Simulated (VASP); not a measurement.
# Al2Ru (Fddd) in VASP: notebook

The runs below take Al2Ru through single point, with PBEsol.

All numbers are computed with VASP 6.6.1; they aren't measurements. Logs are shortened: lines on timing, memory, paths and dates and some standing lists are left out, and cuts for length are marked.

**1. The cell of the first run**

The structure is orthorhombic, space group Fddd (No. 70). The conventional cell has a = 4.842 Å, b = 8.215 Å, c = 8.507 Å, α = 90.00°, β = 90.00°, γ = 90.00°. Within 3.3 Å of Al (site symmetry 2) lie 5 Ru at 2.53 to 2.80 Å and 9 Al at 2.56 to 3.19 Å. Within 3.3 Å of Ru (site symmetry 222) lie 10 Al at 2.53 to 2.80 Å and 4 Ru at 3.19 Å.

**2. Single point, PBEsol (strain +0.030 along x and y, -0.030 along z)**

The input, INCAR:

```
ALGO     = Normal         # electronic algorithm
EDIFF    = 1E-6           # SCF threshold, eV
ENCUT    = 520            # plane-wave cutoff, eV
GGA      = PS             # functional
ISIF     = 2              # what is computed and relaxed
ISMEAR   = 0              # smearing method
LASPH    = T              # aspherical terms in the spheres
LCHARG   = T              # write CHGCAR
LELF     = T              # ELF
LREAL    = F              # projectors in reciprocal space
LVHAR    = T            
LWAVE    = F              # write WAVECAR
NBANDS   = 29             # bands
NELM     = 60             # most SCF steps
PREC     = Accurate       # precision mode
SIGMA    = 0.03           # smearing width, eV
```

The input, KPOINTS:

```
k-points
0
Gamma
  10 10 10
```

The input, POSCAR:

```
Al2Ru
1.0
    0.0000000000      4.1072774818      4.2535269682
    2.4210861652      0.0000000000      4.2535269682
    2.4210861652      4.1072774818      0.0000000000
Al Ru
4 2
Direct
    0.0789481736      0.4210518264      0.0789481736
    0.4210518264      0.0789481736      0.4210518264
    0.1710518264      0.8289481736      0.1710518264
    0.8289481736      0.1710518264      0.8289481736
    0.7500000000      0.7500000000      0.7500000000
    0.5000000000      0.5000000000      0.5000000000
```

Potentials or basis: VASP PAW PBE potentials, release 64 (Al, Ru_pv).

Launch:

```sh
> cat potpaw_PBE.64/Al/POTCAR potpaw_PBE.64/Ru_pv/POTCAR > POTCAR
> mpirun -np 1 vasp_std > vasp.out
```

OUTCAR:

```text
EDIFF = 1E-6
   ENCUT = 520
   GGA = PS
   ISIF = 2
   ISMEAR = 0
   LASPH = T
   LREAL = F
   NELM = 60
   PREC = Accurate

 ion  position               nearest neighbor table
   1  0.079  0.421  0.079-   6 2.53   6 2.53   3 2.56   3 2.56   5 2.70   2 2.75   2 2.75   5 2.80
                             5 2.80   2 2.81   4 3.19   4 3.19   4 3.19   4 3.19
   2  0.421  0.079  0.421-   6 2.53   6 2.53   4 2.56   4 2.56   5 2.70   1 2.75   1 2.75   5 2.80
                             5 2.80   1 2.81   3 3.19   3 3.19   3 3.19   3 3.19
   3  0.171  0.829  0.171-   5 2.53   5 2.53   1 2.56   1 2.56   6 2.70   4 2.75   4 2.75   6 2.80
                             6 2.80   4 2.81   2 3.19   2 3.19   2 3.19   2 3.19
   4  0.829  0.171  0.829-   5 2.53   5 2.53   2 2.56   2 2.56   6 2.70   3 2.75   3 2.75   6 2.80
                             6 2.80   3 2.81   1 3.19   1 3.19   1 3.19   1 3.19
   5  0.750  0.750  0.750-   4 2.53   3 2.53   4 2.53   3 2.53   1 2.70   2 2.70   2 2.80   2 2.80
                             1 2.80   1 2.80   6 3.19   6 3.19   6 3.19   6 3.19
   6  0.500  0.500  0.500-   1 2.53   2 2.53   1 2.53   2 2.53   3 2.70   4 2.70   3 2.80   3 2.80
                             4 2.80   4 2.80   5 3.19   5 3.19   5 3.19   5 3.19

  LATTYP: Found a face centered orthorhombic cell.
 ALAT       =     4.8421723304
 B/A-ratio  =     1.6964606799
 C/A-ratio  =     1.7568672397

  Lattice vectors:

 A1 = (   0.0000000000,   4.1072774818,   4.2535269682)
 A2 = (   2.4210861652,   0.0000000000,   4.2535269682)
 A3 = (   2.4210861652,   4.1072774818,   0.0000000000)

Analysis of symmetry for initial positions (statically):
=====================================================================
 Subroutine PRICEL returns:
 Original cell was already a primitive cell.

 Routine SETGRP: Setting up the symmetry group for a
 face centered orthorhombic supercell.

 Subroutine GETGRP returns: Found  8 space group operations
 (whereof  4 operations were pure point group operations)
 out of a pool of  8 trial point group operations.

The static configuration has the point symmetry D_2 .
 The point group associated with its full space group is D_2h.

Analysis of symmetry for dynamics (positions and initial velocities):
=====================================================================
 Subroutine PRICEL returns:
 Original cell was already a primitive cell.

 Routine SETGRP: Setting up the symmetry group for a
 face centered orthorhombic supercell.

 Subroutine GETGRP returns: Found  8 space group operations
 (whereof  4 operations were pure point group operations)
 out of a pool of  8 trial point group operations.

The dynamic configuration has the point symmetry D_2 .
 The point group associated with its full space group is D_2h.

 Subroutine INISYM returns: Found  8 space group operations
 (whereof  4 operations are pure point group operations),
 and found     1 'primitive' translations

----------------------------------------------------------------------------------------

                                     Primitive cell

  volume of cell :      84.5948

  direct lattice vectors                    reciprocal lattice vectors
     0.000000000  4.107277482  4.253526968    -0.206518879  0.121735140  0.117549507
     2.421086165  0.000000000  4.253526968     0.206518879 -0.121735140  0.117549507
     2.421086165  4.107277482  0.000000000     0.206518879  0.121735140 -0.117549507

  length of vectors
     5.912885927  4.894297691  4.767744386     0.266996963  0.266996963  0.266996963

  position of ions in fractional coordinates (direct lattice)
     0.078948174  0.421051826  0.078948174
     0.421051826  0.078948174  0.421051826
     0.171051826  0.828948174  0.171051826
     0.828948174  0.171051826  0.828948174
     0.750000000  0.750000000  0.750000000
     0.500000000  0.500000000  0.500000000

  ion indices of the primitive-cell ions
   primitive index   ion index
                 1           1
                 2           2
                 3           3
                 4           4
                 5           5
                 6           6

----------------------------------------------------------------------------------------

 KPOINTS: k-points

Automatic generation of k-mesh.
 Grid dimensions read from file:
 generate k-points for:   10   10   10

 Generating k-lattice:

  Cartesian coordinates                     Fractional coordinates (reciprocal lattice)
    -0.020651888  0.012173514  0.011754951     0.100000000 -0.000000000 -0.000000000
     0.020651888 -0.012173514  0.011754951     0.000000000  0.100000000  0.000000000
     0.020651888  0.012173514 -0.011754951    -0.000000000  0.000000000  0.100000000

  Length of vectors
     0.026699696  0.026699696  0.026699696

  Shift w.r.t. Gamma in fractional coordinates (k-lattice)
     0.000000000  0.000000000  0.000000000

 Subroutine IBZKPT returns following result:
 ===========================================

 Found    171 irreducible k-points:

 Following reciprocal coordinates:
            Coordinates               Weight
  0.000000  0.000000  0.000000      1.000000
  0.100000 -0.000000 -0.000000      8.000000
  0.200000 -0.000000 -0.000000      8.000000
  0.300000 -0.000000  0.000000      8.000000
  0.400000 -0.000000 -0.000000      8.000000
  0.500000 -0.000000  0.000000      4.000000
[... 16 lines left out ...]
  0.300000  0.300000  0.000000      2.000000
  0.400000  0.300000 -0.000000      8.000000
 [... further k-points ...]
   k-points           NKPTS =    171   k-points in BZ     NKDIM =    171   number of bands    NBANDS=     29
   number of dos      NEDOS =    301   number of ions     NIONS =      6
   total plane-waves  NPLWV =  62208
   dimension x,y,z NGX =    48 NGY =   36 NGZ =   36
   dimension x,y,z NGXF=    96 NGYF=   72 NGZF=   72
   ions per type =               4   2
   NGX,Y,Z   is equivalent  to a cutoff of  13.50, 12.23, 12.55 a.u.
   NGXF,Y,Z  is equivalent  to a cutoff of  26.99, 24.46, 25.11 a.u.
 SYSTEM =  unknown system
   PREC   = accura    normal or accurate (medium, high low for compatibility)
   ISTART =      0    job   : 0-new  1-cont  2-samecut
   ICHARG =      2    charge: 1-file 2-atom 10-const
   ISPIN  =      1    spin polarized calculation?
   LNONCOLLINEAR =      F non collinear calculations
   LSORBIT =      F    spin-orbit coupling
   LASPH  =      T    aspherical Exc in radial PAW
   ENCUT  =  520.0 eV  38.22 Ry    6.18 a.u.  10.99  9.10  8.86*2*pi/ulx,y,z
   NELM   =     60;   NELMIN=  2; NELMDL= -5     # of ELM steps
   EDIFF  = 0.1E-05   stopping-criterion for ELM
   LREAL  =      F    real-space projection
   EDIFFG = 0.1E-04   stopping-criterion for IOM
   NSW    =      0    number of steps for IOM
   IBRION =     -1    ionic relax: 0-MD 1-quasi-New 2-CG
   NFREE  =      0    steps in history (QN), initial steepest desc. (CG)
   ISIF   =      2    stress and relaxation
   ISYM   =      2    0-nonsym 1-usesym 2-fastsym
   POTIM  = 0.5000    time-step for ionic-motion
   TEBEG  =    0.0;   TEEND  =   0.0 temperature during run
   PSTRESS=    0.0 pullay stress
   NELECT =      40.0000    total number of electrons
   NUPDOWN=      -1.0000    fix difference up-down
   EMIN   =  10.00;   EMAX   =-10.00  energy-range for DOS
   EFERMI =   0.00;   METHOD = LEGACY
   ISMEAR =     0;   SIGMA  =   0.03  broadening in eV -4-tet -1-fermi 0-gaus
   EFERMI_NEDOS =   21; number of points for ismear=-14 and -15
   IALGO  =     38    algorithm
   IMIX   =      4    mixing-type and parameters
     AMIX     =   0.40;   BMIX     =  1.00
     AMIX_MAG =   1.60;   BMIX_MAG =  1.00
  volume/ion in A,a.u.               =      14.10        95.15
  Fermi-wavevector in a.u.,A,eV,Ry     =   1.275402  2.410160 22.131911  1.626650
  Thomas-Fermi vector in A             =   2.408116
   LORBIT       =      0    0 simple, 1 ext, 2 COOP (PROOUT), +10 PAW based schemes
   GGA     = PS    functional components
   LHFCALC =     F    Hartree Fock is set to
   AEXX    =    0.0000 exact exchange contribution
   IVDW    =     0    specifies the selected vdW correction
   LEPSILON=     F    determine dielectric tensor
   LRPA    =     F    only Hartree local field effects (RPA)
 non-spin polarized calculation
 Gauss-broadening in eV      SIGMA  =   0.03
  energy-cutoff  :      520.00
  volume of cell :       84.59
 maximum number of plane-waves:      2296
 NGX is ok and might be reduce to    48

 number of electron      40.0000003 magnetization

 Free energy of the ion-electron system (eV)
  ---------------------------------------------------
  ext. energy  EPLUGINS =         0.00000000
  ---------------------------------------------------
  free energy    TOTEN  =       -40.64361100 eV

  energy without entropy =      -40.64361100  energy(sigma->0) =      -40.64361100

 E-fermi :  10.1970     XC(G=0): -11.8820

 val. band max:        9.9783107717   @ k =   0.0000   0.0000   0.0000
 cond. band min:      10.3533923027   @ k =   0.0000   0.4000   0.4000
 fundamental gap:      0.3750815310
 Fermi energy:        10.1970272825

 k-point     1 :       0.0000    0.0000    0.0000
  band No.  band energies     occupation
      1     -32.3780      2.00000
      2     -32.3005      2.00000
      3     -32.2942      2.00000
      4     -32.2659      2.00000
      5     -32.2533      2.00000
      6     -32.2235      2.00000
[... 21 lines left out ...]
     28      14.1728      0.00000
     29      14.3898      0.00000

 k-point     2 :       0.1000   -0.0000   -0.0000
  band No.  band energies     occupation
      1     -32.3771      2.00000
      2     -32.3062      2.00000
      3     -32.2896      2.00000
      4     -32.2655      2.00000
      5     -32.2532      2.00000
      6     -32.2241      2.00000
[... 21 lines left out ...]
     28      14.5941      0.00000
     29      14.8838      0.00000

 k-point     3 :       0.2000   -0.0000   -0.0000
  band No.  band energies     occupation
      1     -32.3747      2.00000
      2     -32.3146      2.00000
      3     -32.2852      2.00000
      4     -32.2639      2.00000
      5     -32.2527      2.00000
      6     -32.2257      2.00000
[... 638 lines left out ...]
      5     -32.2438      2.00000
      6     -32.2259      2.00000
[... 21 lines left out ...]
     28      14.5445      0.00000
     29      15.8449      0.00000

 k-point    24 :       0.4000    0.3000   -0.0000
  band No.  band energies     occupation
      1     -32.3584      2.00000
      2     -32.3249      2.00000
      3     -32.2893      2.00000
      4     -32.2773      2.00000
      5     -32.2413      2.00000
      6     -32.2276      2.00000
[... 21 lines left out ...]
     28      14.8099      0.00000
     29      16.3612      0.00000

 [... further k-points ...]
[... 5 lines left out ...]
  --------------------------------------------------------------------------------------
  -------------------------------------------------------------------------------------
  Total       -4.5436044     -4.2431390      3.4935703      0.0000000      0.0000000      0.0000000
  in kB      -86.0533168    -80.3626719     66.1662608      0.0000000      0.0000000      0.0000000
  external PRESSURE =     -33.4165760 kB  Pullay stress =       0.0000000 kB

 VOLUME and BASIS-vectors are now :
 -----------------------------------------------------------------------------
  energy-cutoff  :      520.00
  volume of cell :       84.59
      direct lattice vectors                 reciprocal lattice vectors
     0.000000000  4.107277482  4.253526968    -0.206518879  0.121735140  0.117549507
     2.421086165  0.000000000  4.253526968     0.206518879 -0.121735140  0.117549507
     2.421086165  4.107277482  0.000000000     0.206518879  0.121735140 -0.117549507

 POSITION                                       TOTAL-FORCE (eV/Angst)
 -----------------------------------------------------------------------------------
      1.21054      0.64852      2.12676         0.000000     -0.212654      0.000000
      1.21054      3.45875      2.12676         0.000000      0.212654      0.000000
      2.42109      1.40511      4.25353        -0.000000      0.212654     -0.000000
      2.42109      6.80944      4.25353        -0.000000     -0.212654     -0.000000
      3.63163      6.16092      6.38029        -0.000000     -0.000000     -0.000000
      2.42109      4.10728      4.25353         0.000000     -0.000000     -0.000000
 -----------------------------------------------------------------------------------
    total drift:                               -0.000000     -0.000000     -0.000000

  FREE ENERGIE OF THE ION-ELECTRON SYSTEM (eV)
  ---------------------------------------------------
  free  energy   TOTEN  =       -40.6436110040 eV

  energy  without entropy=      -40.6436110040  energy(sigma->0) =      -40.64361100
```

It took 5.2 min on 1 thread of AMD EPYC 9R14 (Zen 4), shared host; peak memory 0.45 GiB.

What came out:

```
Free energy            : -40.6436 eV
Pressure               : -3.3 GPa
Largest force          : 0.213 eV/Å
Band gap on the k mesh : 0.38 eV (least direct gap 1.16 eV)
```

Forces in eV/Å, atoms in the order of the input:
```
Al   0.000 -0.213  0.000
Al   0.000  0.213  0.000
Al   0.000  0.213  0.000
Al   0.000 -0.213  0.000
Ru   0.000  0.000  0.000
Ru   0.000  0.000  0.000
```

Stress tensor (GPa, compression positive):
```
-8.61  0.00  0.00
 0.00 -8.04  0.00
 0.00  0.00  6.62
```

Levels at points of the mesh, in eV from the valence-band top:
```
           k point  band 16  band 17  band 18  band 19  band 20  band 21  band 22  band 23  band 24  band 25
(0.00, 0.00, 0.00)    -2.13    -1.85    -1.29    -0.82     0.00     2.04     2.51     2.56     2.59     2.79
(0.50, 0.00, 0.00)    -2.22    -1.81    -1.77    -0.80    -0.55     0.61     1.10     1.85     3.53     4.64
(0.50, 0.50, 0.00)    -2.26    -1.35    -1.35    -1.10    -1.10     2.20     2.20     2.61     2.61     3.74
(0.50, 0.00, 0.50)    -2.51    -1.85    -1.85    -1.06    -1.06     2.11     2.11     3.02     3.02     3.35
(0.00, 0.50, 0.50)    -2.48    -2.19    -2.19    -0.91    -0.91     0.57     0.57     4.97     4.97     5.01
```

Caveat: the cell differs from its parent crystal (strain +0.030 along x and y, -0.030 along z); the stress differs along the axes, from -9 to 7 GPa; the PAW data sets were made with another functional, which shifts forces and pressure a little. A k mesh can miss the band edges.

**3. Single point, PBEsol (strain +0.015 along x and y, +0.000 along z)**

Changes to INCAR since step 2:

```diff
@@ -7,9 +7,7 @@
 LASPH    = T              # aspherical terms in the spheres
-LCHARG   = T              # write CHGCAR
-LELF     = T              # ELF
+LCHARG   = F              # write CHGCAR
 LREAL    = F              # projectors in reciprocal space
-LVHAR    = T            
 LWAVE    = F              # write WAVECAR
 NBANDS   = 29             # bands
-NELM     = 60             # most SCF steps
+NELM     = 80             # most SCF steps
 PREC     = Accurate       # precision mode
```

KPOINTS is that of step 2.

Changes to POSCAR since step 2:

```diff
@@ -2,5 +2,5 @@
 1.0
-    0.0000000000      4.1072774818      4.2535269682
-    2.4210861652      0.0000000000      4.2535269682
-    2.4210861652      4.1072774818      0.0000000000
+    0.0000000000      4.0474627612      4.3850793487
+    2.3858276288      0.0000000000      4.3850793487
+    2.3858276288      4.0474627612      0.0000000000
 Al Ru
```

Potentials or basis: VASP PAW PBE potentials, release 64 (Al, Ru_pv).

Launch:

```sh
> cat potpaw_PBE.64/Al/POTCAR potpaw_PBE.64/Ru_pv/POTCAR > POTCAR
> mpirun -np 1 vasp_std > vasp.out
```

Run time: 6 min. Hardware: 1 thread of AMD EPYC 9R14 (Zen 4), shared host; peak memory 0.44 GiB.

It converged, with:

```yaml
Free_energy: -40.7854 eV
Pressure: -4.8 GPa
Largest_force: 0.084 eV/Å
```

Forces in eV/Å, atoms in the order of the input:
```
Al   0.000 -0.084  0.000
Al   0.000  0.084  0.000
Al   0.000  0.084  0.000
Al   0.000 -0.084  0.000
Ru   0.000  0.000  0.000
Ru   0.000  0.000  0.000
```

Stress tensor (GPa, compression positive):
```
-6.14  0.00  0.00
 0.00 -5.55  0.00
 0.00  0.00 -2.58
```

Levels at points of the mesh, in eV from the Fermi level:
| k point | band 17 | band 18 | band 19 | band 20 | band 21 | band 22 | band 23 | band 24 |
| --- | --- | --- | --- | --- | --- | --- | --- | --- |
| (0.00, 0.00, 0.00) | -1.99 | -1.30 | -1.17 | -0.07 | 1.69 | 2.21 | 2.29 | 2.44 |
| (0.50, 0.00, 0.00) | -2.10 | -2.05 | -1.09 | -0.85 | 0.32 | 0.74 | 1.69 | 3.23 |
| (0.50, 0.50, 0.00) | -1.49 | -1.49 | -1.41 | -1.41 | 2.12 | 2.12 | 2.37 | 2.37 |
| (0.50, 0.00, 0.50) | -2.21 | -2.21 | -1.37 | -1.37 | 1.72 | 1.72 | 2.45 | 2.45 |
| (0.00, 0.50, 0.50) | -2.43 | -2.43 | -1.21 | -1.21 | 0.32 | 0.32 | 4.62 | 4.62 |

Caveat: the cell differs from its parent crystal (strain +0.015 along x and y, +0.000 along z); the cell stands under tension; the PAW data sets were made with another functional, which shifts forces and pressure a little.
